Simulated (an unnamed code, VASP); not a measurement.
## Two plane-wave programs on Li2S

File POSCAR:

```
Li2S
1.0
    0.0000000000      2.6848197719      2.6848197719
    2.6848197719      0.0000000000      2.6848197719
    2.6848197719      2.6848197719      0.0000000000
Li S
2 1
Direct
    0.2500000000      0.2500000000      0.2500000000
    0.7500000000      0.7500000000      0.7500000000
    0.0000000000      0.0000000000      0.0000000000
```

Contents of INCAR.step1:

```
PREC     = Accurate       # precision mode
ENCUT    = 650            # plane-wave cutoff, eV
EDIFF    = 1E-5           # SCF threshold, eV
ISMEAR   = 0              # smearing method
SIGMA    = 0.01           # smearing width, eV
LREAL    = F              # projectors in reciprocal space
LASPH    = T              # aspherical terms in the spheres
NELM     = 120            # most SCF steps
ALGO     = Normal         # electronic algorithm
ISIF     = 2              # what is computed and relaxed
LWAVE    = T              # write WAVECAR
LCHARG   = F              # write CHGCAR
NBANDS   = 13             # bands
GGA      = PE             # functional
GGA_COMPAT= F
```

File INCAR.step2:

```
PREC     = Accurate       # precision mode
ENCUT    = 650            # plane-wave cutoff, eV
EDIFF    = 1E-6           # SCF threshold, eV
ISMEAR   = 0              # smearing method
SIGMA    = 0.01           # smearing width, eV
LREAL    = F              # projectors in reciprocal space
LASPH    = T              # aspherical terms in the spheres
NELM     = 120            # most SCF steps
ALGO     = Normal         # electronic algorithm
ISIF     = 2              # what is computed and relaxed
LWAVE    = F              # write WAVECAR
LCHARG   = F              # write CHGCAR
GGA      = PE             # functional
LHFCALC  = T              # exact exchange
HFSCREEN = 0.2079         # screening, 1/A
PRECFOCK = Normal       
NBANDS   = 13             # bands
ISTART   = 1            
GGA_COMPAT= F
```

File KPOINTS:

```
Automatic mesh
0
Gamma
  6 6 6
```

Input for the unnamed code:

```yaml
crystal:
  lattice:
    - [0.0, 2.6848197719, 2.6848197719]
    - [2.6848197719, 0.0, 2.6848197719]
    - [2.6848197719, 2.6848197719, 0.0]
  atoms:
    - { symbol: Li, position: [0.25, 0.25, 0.25] }
    - { symbol: Li, position: [0.75, 0.75, 0.75] }
    - { symbol: S, position: [0.0, 0.0, 0.0] }
kpoints:
  mp_grid: { grid: [6, 6, 6] }
  band_path:
    path:
      - [0.0, 0.0, 0.0]
      - [0.5, 0.0, 0.5]
      - [0.625, 0.25, 0.625]
      - [0.375, 0.375, 0.75]
      - [0.5, 0.5, 0.5]
      - [0.5, 0.25, 0.75]
      - [0.0, 0.5, 0.5]
    npoints: 1
hamiltonian:
  xc: hse06
scf:
  occupations: { method: fixed }
  n_extra_bands: 4
output:
  forces: true
  stress: true
  eigenvalues: true
```

Change from the starting cell: hydrostatic strain -5.6%.

Alike in both runs: task single point; functional HSE06; k mesh 6 × 6 × 6; no spin polarisation.

```csv
,VASP,unnamed code
version,VASP 6.6.1,unnamed code
potentials or method,"VASP PAW PBE potentials, release 64 (Li_sv, S)","plane waves, PAW"
plane-wave cutoff (eV),650,420
occupations,"gaussian, width 0.01 eV",fixed
valence electrons in the cell,12,12
```

```csv
,VASP,unnamed code,unnamed code less VASP
gap on the k mesh at the Fermi level (eV),4.17,4.17,+0.008
pressure (GPa),9.5,9.7,+0.24
```

The unnamed code's warnings: stress exchange threshold loose, stress scf threshold loose.

Cost of the runs:

- unnamed code: 15 s of wall time on 4 threads of an Arm Neoverse V1, started by `dft run input.yaml --threads 4 --pin off --max-ram 4608MiB --backend cpu --events-out ev --progress --plain --runs-dir out`.

Each time is that of a single run on a shared host, so it is rough. A time includes anything else that the run computed. The unnamed code was a development build. These times show the scale of the cost.
